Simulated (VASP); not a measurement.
# GaBiO2 (P3m1) in VASP: notebook

GaBiO2 is run at these levels: r2SCAN, PBE; tasks: single point.

All numbers are computed with VASP 6.6.1; they aren't measurements. Logs are shortened: lines on timing, memory, paths and dates and some standing lists are left out, and cuts for length are marked.

### Step 1. The cell of the first run

Symmetry: P3m1, No. 156, trigonal system. Conventional cell: a = 3.291 Å, b = 3.291 Å, c = 7.009 Å, α = 90.00°, β = 90.00°, γ = 120.00°. Within 2.4 Å of Ga (site symmetry 3m) lie 4 O at 1.83 to 1.99 Å. Bi (site symmetry 3m) has 4 O at 2.52 to 2.91 Å and 6 Bi at 3.29 Å within 3.3 Å. O (site symmetry 3m) has 3 Ga at 1.99 Å within 2.6 Å. Within 2.4 Å of O (site symmetry 3m) lie 1 Ga at 1.83 Å.

### Step 2. Single point, r2SCAN

POSCAR

```
GaBiO2
1.0
    3.2908077836      0.0000000000      0.0000000000
   -1.6454038918      2.8499231395      0.0000000000
    0.0000000000      0.0000000000      7.0092914339
Ga Bi O
1 1 2
Direct
    0.0000000000      0.0000000000      0.9774219730
    0.6666666667      0.3333333333      0.4791467341
    0.6666666667      0.3333333333      0.0636544676
    0.0000000000      0.0000000000      0.7157778153
```

INCAR.step1

```
SYSTEM = GaBiO2
PREC = Accurate
ENCUT = 660
ISMEAR = 0
SIGMA = 0.1
LREAL = .False.
LASPH = .True.
NELM = 120
NBANDS = 28
GGA = PE
ALGO = Normal
EDIFF = 1E-5
LWAVE = .True.
LCHARG = .False.
GGA_COMPAT = .False.
```

INCAR.step2

```
SYSTEM = GaBiO2
PREC = Accurate
ENCUT = 660
EDIFF = 1E-6
ISMEAR = 0
SIGMA = 0.1
LREAL = .False.
LASPH = .True.
NELM = 120
ALGO = Normal
ISIF = 2
LWAVE = .False.
LCHARG = .False.
METAGGA = R2SCAN
LMIXTAU = .True.
NBANDS = 28
ISTART = 1
GGA_COMPAT = .False.
```

KPOINTS

```
regular mesh
0
Gamma
  12 12 6
  0 0 0
```

Potentials or basis: VASP PAW PBE potentials, release 64 (Ga_d, Bi_d, O).

Started as:

```sh
$ cat potpaw_PBE.64/Ga_d/POTCAR potpaw_PBE.64/Bi_d/POTCAR potpaw_PBE.64/O/POTCAR > POTCAR
$ cp INCAR.step1 INCAR
$ mpirun -np 1 vasp_std > vasp.out
$ cp INCAR.step2 INCAR
$ mpirun -np 1 vasp_std > vasp.out
```

OUTCAR:

```text
SYSTEM = GaBiO2
   PREC = Accurate
   ENCUT = 660
   EDIFF = 1E-6
   ISMEAR = 0
   LREAL = .False.
   LASPH = .True.
   NELM = 120
   ISIF = 2
   METAGGA = R2SCAN
   ISTART = 1

 ion  position               nearest neighbor table
   1  0.000  0.000  0.977-   4 1.83   3 1.99   3 1.99   3 1.99
   2  0.667  0.333  0.479-   4 2.52   4 2.52   4 2.52   3 2.91
   3  0.667  0.333  0.064-   1 1.99   1 1.99   1 1.99   2 2.91
   4  0.000  0.000  0.716-   1 1.83   2 2.52   2 2.52   2 2.52

  LATTYP: Found a hexagonal cell.
 ALAT       =     3.2908077836
 C/A-ratio  =     2.1299607558

  Lattice vectors:

 A1 = (   3.2908077836,   0.0000000000,   0.0000000000)
 A2 = (  -1.6454038918,   2.8499231395,   0.0000000000)
 A3 = (   0.0000000000,   0.0000000000,   7.0092914339)

Analysis of symmetry for initial positions (statically):
=====================================================================
 Subroutine PRICEL returns:
 Original cell was already a primitive cell.

 Routine SETGRP: Setting up the symmetry group for a
 hexagonal supercell.

 Subroutine GETGRP returns: Found  6 space group operations
 (whereof  6 operations were pure point group operations)
 out of a pool of 24 trial point group operations.

The static configuration has the point symmetry C_3v.

Analysis of symmetry for dynamics (positions and initial velocities):
=====================================================================
 Subroutine PRICEL returns:
 Original cell was already a primitive cell.

 Routine SETGRP: Setting up the symmetry group for a
 hexagonal supercell.

 Subroutine GETGRP returns: Found  6 space group operations
 (whereof  6 operations were pure point group operations)
 out of a pool of 24 trial point group operations.

The dynamic configuration has the point symmetry C_3v.

 Subroutine INISYM returns: Found  6 space group operations
 (whereof  6 operations are pure point group operations),
 and found     1 'primitive' translations

----------------------------------------------------------------------------------------

                                     Primitive cell

  volume of cell :      65.7370

  direct lattice vectors                    reciprocal lattice vectors
     3.290807784  0.000000000  0.000000000     0.303876758  0.175443328  0.000000000
    -1.645403892  2.849923139  0.000000000     0.000000000  0.350886656  0.000000000
     0.000000000  0.000000000  7.009291434     0.000000000  0.000000000  0.142667773

  length of vectors
     3.290807784  3.290807784  7.009291434     0.350886656  0.350886656  0.142667773

  position of ions in fractional coordinates (direct lattice)
     0.000000000  0.000000000  0.977421973
     0.666666667  0.333333333  0.479146734
     0.666666667  0.333333333  0.063654468
     0.000000000  0.000000000  0.715777815

  ion indices of the primitive-cell ions
   primitive index   ion index
                 1           1
                 2           2
                 3           3
                 4           4

----------------------------------------------------------------------------------------

 KPOINTS: regular mesh

Automatic generation of k-mesh.
 Grid dimensions read from file:
 generate k-points for:   12   12    6

 Generating k-lattice:

  Cartesian coordinates                     Fractional coordinates (reciprocal lattice)
     0.025323063  0.014620277  0.000000000     0.083333333 -0.000000000  0.000000000
     0.000000000  0.029240555  0.000000000     0.000000000  0.083333333  0.000000000
     0.000000000  0.000000000  0.023777962     0.000000000  0.000000000  0.166666667

  Length of vectors
     0.029240555  0.029240555  0.023777962

  Shift w.r.t. Gamma in fractional coordinates (k-lattice)
     0.000000000  0.000000000  0.000000000

 Subroutine IBZKPT returns following result:
 ===========================================

 Found    100 irreducible k-points:

 Following reciprocal coordinates:
            Coordinates               Weight
  0.000000  0.000000  0.000000      1.000000
  0.083333  0.000000  0.000000      6.000000
  0.166667  0.000000  0.000000      6.000000
  0.250000  0.000000  0.000000      6.000000
  0.333333  0.000000  0.000000      6.000000
  0.416667  0.000000  0.000000      6.000000
[... 16 lines left out ...]
  0.166667  0.000000  0.166667      6.000000
  0.000000  0.166667  0.166667      6.000000
 [... further k-points ...]
   k-points           NKPTS =    100   k-points in BZ     NKDIM =    100   number of bands    NBANDS=     28
   number of dos      NEDOS =    301   number of ions     NIONS =      4
   total plane-waves  NPLWV =  47040
   dimension x,y,z NGX =    28 NGY =   28 NGZ =   60
   dimension x,y,z NGXF=    56 NGYF=   56 NGZF=  120
   ions per type =               1   1   2
   NGX,Y,Z   is equivalent  to a cutoff of  14.15, 14.15, 14.23 a.u.
   NGXF,Y,Z  is equivalent  to a cutoff of  28.29, 28.29, 28.46 a.u.
 SYSTEM =  GaBiO2
   PREC   = accura    normal or accurate (medium, high low for compatibility)
   ISTART =      1    job   : 0-new  1-cont  2-samecut
   ICHARG =      0    charge: 1-file 2-atom 10-const
   ISPIN  =      1    spin polarized calculation?
   LNONCOLLINEAR =      F non collinear calculations
   LSORBIT =      F    spin-orbit coupling
   LASPH  =      T    aspherical Exc in radial PAW
   ENCUT  =  660.0 eV  48.51 Ry    6.96 a.u.   6.89  6.89 14.68*2*pi/ulx,y,z
   NELM   =    120;   NELMIN=  2; NELMDL=  0     # of ELM steps
   EDIFF  = 0.1E-05   stopping-criterion for ELM
   LREAL  =      F    real-space projection
   EDIFFG = 0.1E-04   stopping-criterion for IOM
   NSW    =      0    number of steps for IOM
   IBRION =     -1    ionic relax: 0-MD 1-quasi-New 2-CG
   NFREE  =      0    steps in history (QN), initial steepest desc. (CG)
   ISIF   =      2    stress and relaxation
   ISYM   =      2    0-nonsym 1-usesym 2-fastsym
   POTIM  = 0.5000    time-step for ionic-motion
   TEBEG  =    0.0;   TEEND  =   0.0 temperature during run
   PSTRESS=    0.0 pullay stress
   NELECT =      40.0000    total number of electrons
   NUPDOWN=      -1.0000    fix difference up-down
   EMIN   =  10.00;   EMAX   =-10.00  energy-range for DOS
   EFERMI =   0.00;   METHOD = LEGACY
   ISMEAR =     0;   SIGMA  =   0.10  broadening in eV -4-tet -1-fermi 0-gaus
   EFERMI_NEDOS =   21; number of points for ismear=-14 and -15
   IALGO  =     38    algorithm
   IMIX   =      4    mixing-type and parameters
     AMIX     =   0.40;   BMIX     =  1.00
     AMIX_MAG =   1.60;   BMIX_MAG =  1.00
  volume/ion in A,a.u.               =      16.43       110.90
  Fermi-wavevector in a.u.,A,eV,Ry     =   1.387261  2.621544 26.184325  1.924494
  Thomas-Fermi vector in A             =   2.511499
   LORBIT       =      0    0 simple, 1 ext, 2 COOP (PROOUT), +10 PAW based schemes
   METAGGA = R2SCAN    functional components
   LHFCALC =     F    Hartree Fock is set to
   AEXX    =    0.0000 exact exchange contribution
   IVDW    =     0    specifies the selected vdW correction
   LEPSILON=     F    determine dielectric tensor
   LRPA    =     F    only Hartree local field effects (RPA)
 non-spin polarized calculation
 Gauss-broadening in eV      SIGMA  =   0.10
  energy-cutoff  :      660.00
  volume of cell :       65.74
 maximum number of plane-waves:      2560
   NGX = 13   NGY = 13   NGZ = 29

 number of electron      40.0000009 magnetization

 Free energy of the ion-electron system (eV)
  ---------------------------------------------------
  ext. energy  EPLUGINS =         0.00000000
  ---------------------------------------------------
  free energy    TOTEN  =       -86.64418656 eV

  energy without entropy =      -86.63891934  energy(sigma->0) =      -86.64155295

 E-fermi :   6.5313     XC(G=0): -11.2304

 val. band max:        6.5120669750   @ k =   0.1667   0.0833   0.3333
 cond. band min:       6.5314558040   @ k =   0.1667   0.1667   0.5000
 fundamental gap:      0.0193888290
 Fermi energy:         6.5312533915

 k-point     1 :       0.0000    0.0000    0.0000
  band No.  band energies     occupation
      1     -17.8765      2.00000
      2     -17.7213      2.00000
      3     -17.7213      2.00000
      4     -17.6415      2.00000
      5     -17.6415      2.00000
      6     -15.3761      2.00000
[... 20 lines left out ...]
     27      15.1670      0.00000
     28      17.4288      0.00000

 k-point     2 :       0.0833    0.0000    0.0000
  band No.  band energies     occupation
      1     -17.8657      2.00000
      2     -17.7246      2.00000
      3     -17.7036      2.00000
      4     -17.6542      2.00000
      5     -17.6436      2.00000
      6     -15.3468      2.00000
[... 20 lines left out ...]
     27      15.2827      0.00000
     28      17.0050      0.00000

 k-point     3 :       0.1667    0.0000    0.0000
  band No.  band energies     occupation
      1     -17.8428      2.00000
      2     -17.7282      2.00000
      3     -17.6874      2.00000
      4     -17.6568      2.00000
      5     -17.6476      2.00000
      6     -15.2667      2.00000
[... 20 lines left out ...]
     27      15.5989      0.00000
     28      16.1427      0.00000

 k-point     4 :       0.2500    0.0000    0.0000
  band No.  band energies     occupation
      1     -17.8341      2.00000
      2     -17.7367      2.00000
      3     -17.7063      2.00000
      4     -17.6583      2.00000
      5     -17.5867      2.00000
      6     -15.1576      2.00000
[... 578 lines left out ...]
     27      15.5133      0.00000
     28      17.0727      0.00000

 k-point    23 :       0.1667    0.0000    0.1667
  band No.  band energies     occupation
      1     -17.8426      2.00000
      2     -17.7281      2.00000
      3     -17.6874      2.00000
      4     -17.6568      2.00000
      5     -17.6476      2.00000
      6     -15.2654      2.00000
[... 20 lines left out ...]
     27      15.7176      0.00000
     28      16.1310      0.00000

 k-point    24 :       0.0000    0.1667    0.1667
  band No.  band energies     occupation
      1     -17.8425      2.00000
      2     -17.7282      2.00000
      3     -17.6874      2.00000
      4     -17.6568      2.00000
      5     -17.6476      2.00000
      6     -15.2652      2.00000
[... 20 lines left out ...]
     27      15.6325      0.00000
     28      16.3046      0.00000

 [... further k-points ...]
[... 5 lines left out ...]
  --------------------------------------------------------------------------------------
  -------------------------------------------------------------------------------------
  Total       -1.5820141     -1.5820141     -1.4544248      0.0000000      0.0000000      0.0000000
  in kB      -38.5577033    -38.5577033    -35.4480284      0.0000000      0.0000000      0.0000000
  external PRESSURE =     -37.5211450 kB  Pullay stress =       0.0000000 kB

 VOLUME and BASIS-vectors are now :
 -----------------------------------------------------------------------------
  energy-cutoff  :      660.00
  volume of cell :       65.74
      direct lattice vectors                 reciprocal lattice vectors
     3.290807784  0.000000000  0.000000000     0.303876758  0.175443328  0.000000000
    -1.645403892  2.849923139  0.000000000     0.000000000  0.350886656  0.000000000
     0.000000000  0.000000000  7.009291434     0.000000000  0.000000000  0.142667773

 POSITION                                       TOTAL-FORCE (eV/Angst)
 -----------------------------------------------------------------------------------
      0.00000      0.00000      6.85104        -0.000000      0.000000     -0.148203
      1.64540      0.94997      3.35848         0.000000     -0.000000      0.065428
      1.64540      0.94997      0.44617         0.000000     -0.000000     -0.247551
      0.00000      0.00000      5.01710         0.000000     -0.000000      0.330326
 -----------------------------------------------------------------------------------
    total drift:                                0.000001     -0.000001     -0.013123

  FREE ENERGIE OF THE ION-ELECTRON SYSTEM (eV)
  ---------------------------------------------------
  free  energy   TOTEN  =       -86.6441865648 eV

  energy  without entropy=      -86.6389193372  energy(sigma->0) =      -86.64155295
```

Run time: 20 min. Hardware: 1 thread of Intel Xeon 8259CL, shared host; peak memory 0.4 GiB.

What came out:

- Free energy: -86.6442 eV
- Pressure: -3.8 GPa
- Largest force: 0.330 eV/Å
- Band gap on the k mesh: zero (bands 20 and 21 overlap by 1.57 eV)

Forces on the atoms (eV/Å):
```
Ga   0.000  0.000 -0.148
Bi   0.000  0.000  0.065
O    0.000  0.000 -0.248
O    0.000  0.000  0.330
```

Stress tensor (GPa, compression positive):
```
-3.86  0.00  0.00
 0.00 -3.86  0.00
 0.00  0.00 -3.54
```

Levels at points of the mesh, in eV from the Fermi level:
| k point | band 17 | band 18 | band 19 | band 20 | band 21 | band 22 | band 23 | band 24 |
| --- | --- | --- | --- | --- | --- | --- | --- | --- |
| (0.00, 0.00, 0.00) | -5.05 | -3.09 | -3.09 | -0.64 | 0.27 | 6.28 | 6.28 | 6.83 |
| (0.50, 0.00, 0.00) | -5.59 | -3.93 | -3.58 | -2.53 | 1.59 | 3.28 | 3.41 | 4.81 |
| (0.00, 0.00, 0.50) | -3.70 | -3.10 | -3.10 | -2.29 | 1.31 | 5.56 | 6.29 | 6.29 |
| (0.50, 0.00, 0.50) | -5.19 | -4.51 | -3.62 | -2.89 | 2.12 | 2.92 | 3.33 | 4.72 |

Caveat: the cell stands under tension; the PAW data sets were made with another functional, which shifts forces and pressure a little; spin-orbit coupling is left out, which moves the levels of the heavy elements.

### Step 3. Single point, PBE

This run uses another cell than the first one, of 16.63 Å³/atom.

INCAR

```
ALGO = Normal
EDIFF = 1E-6
ENCUT = 600
GGA = PE
GGA_COMPAT = F
ISIF = 2
ISMEAR = 0
LASPH = T
LCHARG = F
LREAL = F
LWAVE = F
NBANDS = 28
NELM = 120
PREC = Accurate
SIGMA = 0.1
```

KPOINTS

```
k-points
0
Gamma
  6 6 4
```

POSCAR

```
GaBiO2
1.0
    3.3751467861      0.0000000000      0.0000000000
   -1.6875733931      2.9229628583      0.0000000000
    0.0000000000      0.0000000000      6.7437644597
Ga Bi O
1 1 2
Direct
    0.0000000000      0.0000000000      0.9864358278
    0.6666666667      0.3333333333      0.4804658251
    0.6666666667      0.3333333333      0.0584461422
    0.0000000000      0.0000000000      0.7106531949
```

Potentials or basis: VASP PAW PBE potentials, release 64 (Ga_d, Bi_d, O).

Started as:

```sh
$ cat potpaw_PBE.64/Ga_d/POTCAR potpaw_PBE.64/Bi_d/POTCAR potpaw_PBE.64/O/POTCAR > POTCAR
$ mpirun -np 1 vasp_std > vasp.out
```

It took 47 s on 1 thread of Intel Xeon 8481C, shared host; peak memory 0.22 GiB.

Results (log left out):

```yaml
Free_energy: -21.1307 eV
Pressure: -1.1 GPa
Largest_force: 0.277 eV/Å
Band_gap_on_the_k_mesh: zero (bands 20 and 21 overlap by 0.92 eV)
```

Forces on the atoms (eV/Å):
```
Ga   0.000  0.000 -0.133
Bi   0.000  0.000 -0.277
O    0.000  0.000  0.148
O    0.000  0.000  0.262
```

Stress tensor (GPa, compression positive):
```
-2.51  0.00  0.00
 0.00 -2.51  0.00
 0.00  0.00  1.83
```

Levels at points of the mesh, in eV from the Fermi level:
```tsv
k point	band 17	band 18	band 19	band 20	band 21	band 22	band 23	band 24
(0.00, 0.00, 0.00)	-4.48	-2.95	-2.95	-0.77	0.47	5.41	5.41	7.03
(0.50, 0.00, 0.00)	-4.98	-3.43	-3.24	-1.81	1.39	3.10	3.29	4.83
(0.00, 0.00, 0.50)	-3.15	-2.97	-2.97	-2.23	1.17	5.42	5.42	5.56
(0.50, 0.00, 0.50)	-4.56	-3.85	-3.49	-2.27	1.77	2.88	3.15	4.59
```

Caveat: spin-orbit coupling is left out, which moves the levels of the heavy elements.

The gap in the log of VASP goes by the Fermi energy; the results here count the filled bands.